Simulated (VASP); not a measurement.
Set up this calculation in VASP 6.6.1, as the native input.

| Property | Result |
| --- | --- |
| Task | single point |
| Functional | PBE |
| Potentials or basis | VASP PAW PBE potentials, release 64 (Rb_sv, Tl_d, N) |
| Cutoff | 520 eV |
| k mesh | 8 × 8 × 8 |
| Occupations | gaussian, width 0.1 eV |
| Spin | no spin polarisation |
| Dipole correction | no |
| Further INCAR settings | ALGO = Normal; EDIFF = 1e-06; NBANDS = 28 |

The structure of RbTl2N lies in POSCAR:

```
RbTl2N
1.0
    4.3736817539      0.0000000000      0.0000000000
    0.0000000000      5.8220915670      2.8430056917
    0.0000000000     -5.8220915670      2.8430056917
Rb Tl N
1 2 1
Direct
    0.5000000000      0.8678008487      0.8678008487
    0.0000000000      0.5665251823      0.2221097238
    0.0000000000      0.2221097238      0.5665251823
    0.0000000000      0.5296797652      0.5296797652
```

One way to write it, as run:

INCAR

```
PREC = Accurate ; ENCUT = 520
EDIFF = 1E-6 ; ISMEAR = 0
SIGMA = 0.1 ; LREAL = F
LASPH = T ; NELM = 100
ALGO = Normal ; ISIF = 2
LWAVE = F ; LCHARG = F
GGA = PE ; NBANDS = 28
```

KPOINTS

```
Automatic mesh
0
Gamma
  8 8 8
```

Potentials or basis: VASP PAW PBE potentials, release 64 (Rb_sv, Tl_d, N).

Command:

```bash
$ cat potpaw_PBE.64/Rb_sv/POTCAR potpaw_PBE.64/Tl_d/POTCAR potpaw_PBE.64/N/POTCAR > POTCAR
$ mpirun -np 1 vasp_std > vasp.out
```

It gave:

```json
{"Pressure": "0.0 GPa", "Largest force": "0.019 eV/Å", "Band gap on the k mesh": "zero (band 20 reaches 2.10 eV, above the bottom of band 21 at 1.61 eV)"}
```

Caveat: spin-orbit coupling is left out, which moves the levels of the heavy elements.

Run time: 18 min on 1 thread of Oxide Virtual Turin-like Processor, with other jobs on the host, peak memory 0.52 GiB.
